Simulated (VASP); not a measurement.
Here is a VASP 6.6.1 calculation.

Contents of INCAR:

```
SYSTEM = Pd
PREC = Accurate ; ENCUT = 500
EDIFF = 1E-6 ; ISMEAR = -1
SIGMA = 0.08 ; LREAL = .FALSE.
LASPH = .TRUE. ; NELM = 120
ALGO = Normal ; ISIF = 2
LWAVE = .FALSE. ; LCHARG = .TRUE.
GGA = PE ; LELF = .TRUE.
LVHAR = .TRUE. ; NBANDS = 11
GGA_COMPAT = .FALSE.
```

File KPOINTS:

```
Automatic mesh
0
G
  19 19 19
  0 0 0
```

Contents of POSCAR:

```
Pd
1.0
    0.0000000000      1.9726083356      1.9726083356
    1.9726083356      0.0000000000      1.9726083356
    1.9726083356      1.9726083356      0.0000000000
Pd
1
Direct
    0.0000000000      0.0000000000      0.0000000000
```

Potentials or basis: VASP PAW PBE potentials, release 64 (Pd).

Launch:

```console
$ cat potpaw_PBE.64/Pd/POTCAR > POTCAR
$ mpirun -np 1 vasp_std > vasp.out
```

(1) Predict the pressure.

(2) Predict the band gap on the k mesh.

Answers

(1) -0.2 GPa.

(2) zero (bands 5 and 6 overlap by 1.47 eV).

Timing: the PBE single point behind this needed 20 s of wall time on one MPI rank of Intel Xeon 8481C. The host was shared with other jobs.
